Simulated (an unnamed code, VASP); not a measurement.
Nb2H3: VASP beside the unnamed code

The input INCAR:

```
SYSTEM = Nb2H3
ALGO     = Fast           ! electronic algorithm
EDIFF    = 1E-6           ! SCF threshold, eV
EDIFFG   = -0.04          ! ionic threshold
ENCUT    = 600            ! plane-wave cutoff, eV
GGA      = PE             ! functional
IBRION   = 2              ! ionic algorithm
ISIF     = 3              ! what is computed and relaxed
ISMEAR   = 0              ! smearing method
LASPH    = .True.         ! aspherical terms in the spheres
LCHARG   = .False.        ! write CHGCAR
LREAL    = .False.        ! projectors in reciprocal space
LWAVE    = .False.        ! write WAVECAR
NELM     = 100            ! most SCF steps
NSW      = 90             ! ionic steps
PREC     = Accurate       ! precision mode
SIGMA    = 0.1            ! smearing width, eV
```

File KPOINTS:

```
k-points
0
Gamma
  4 4 6
  0 0 0
```

POSCAR

```
Nb2H3
1.0
    5.8593597676      0.0000000000      0.0000000000
    0.0000000000      5.8593597676      0.0000000000
    0.0000000000      0.0000000000      3.1553018587
Nb H
4 6
Direct
    0.2274205796      0.2274205796      0.0000000000
    0.7725794204      0.7725794204      0.0000000000
    0.7725794204      0.2274205796      0.0000000000
    0.2274205796      0.7725794204      0.0000000000
    0.3350634338      0.3350634338      0.5000000000
    0.6649365662      0.6649365662      0.5000000000
    0.6649365662      0.3350634338      0.5000000000
    0.3350634338      0.6649365662      0.5000000000
    0.0000000000      0.5000000000      0.0000000000
    0.5000000000      0.0000000000      0.0000000000
```

Input for the unnamed code:

```yaml
crystal:
  lattice:
    - [5.8593597676, 0.0, 0.0]
    - [0.0, 5.8593597676, 0.0]
    - [0.0, 0.0, 3.1553018587]
  atoms:
    - { symbol: Nb, position: [0.2274205796, 0.2274205796, 0.0] }
    - { symbol: Nb, position: [0.7725794204, 0.7725794204, 0.0] }
    - { symbol: Nb, position: [0.7725794204, 0.2274205796, 0.0] }
    - { symbol: Nb, position: [0.2274205796, 0.7725794204, 0.0] }
    - { symbol: H, position: [0.3350634338, 0.3350634338, 0.5] }
    - { symbol: H, position: [0.6649365662, 0.6649365662, 0.5] }
    - { symbol: H, position: [0.6649365662, 0.3350634338, 0.5] }
    - { symbol: H, position: [0.3350634338, 0.6649365662, 0.5] }
    - { symbol: H, position: [0.0, 0.5, 0.0] }
    - { symbol: H, position: [0.5, 0.0, 0.0] }
basis:
  ecutwfc: 420
kpoints:
  mp_grid: { grid: [4, 4, 6] }
hamiltonian:
  xc: pbe
scf:
  occupations: { method: gaussian, width: 0.1 }
  lower_state_search: "off"
output:
  forces: true
  stress: true
  eigenvalues: true
relax:
  adjacent_minimum: "off"
  f_tol: 0.04
  max_steps: 70
  cell: { stress_tol: 0.4 }
```

Alike in both runs: task relaxation of cell and atoms; functional PBE; k mesh 4 × 4 × 6; occupations gaussian, width 0.1 eV; no spin polarisation.

|  | VASP | unnamed code |
| --- | --- | --- |
| version | VASP 6.6.1 | unnamed code |
| potentials or method | VASP PAW PBE potentials, release 64 (Nb_sv, H) | scalar-relativistic, plane waves, PAW |
| plane-wave cutoff (eV) | 600 | 420 |
| valence electrons in the cell | 58 | 58 |

VASP gave:

- gap on the k mesh at the Fermi level, each at its own relaxed structure (eV): none
- relaxed volume (Å³/atom): 10.87
- relaxed length of the cell vector where the two differ most in proportion (Å): 3.165

Task: Which values does the unnamed code return?

Result: gap on the k mesh at the Fermi level, each at its own relaxed structure (eV): none; relaxed volume (Å³/atom): 10.88; relaxed length of the cell vector where the two differ most in proportion (Å): 3.163.

A gap of «none» marks a metal or a gap that the smearing closes.

Run times:

|  | VASP | unnamed code |
| --- | --- | --- |
| wall time | not given | 24 s |
| run on | 1 core | 1 thread |
| processor | virtual AMD Turin | Arm Neoverse V1 |
| launch command | `mpirun -np 1 vasp_std > vasp.out` | `dft run input.yaml --threads 1 --pin off --max-ram 2560MiB --backend cpu --events-out ev --progress --plain --runs-dir out` |

Each run was timed once on a host shared with other jobs, which can slow it. The unnamed code's time covers its whole relaxation, of 4 steps. The unnamed code was a development build.
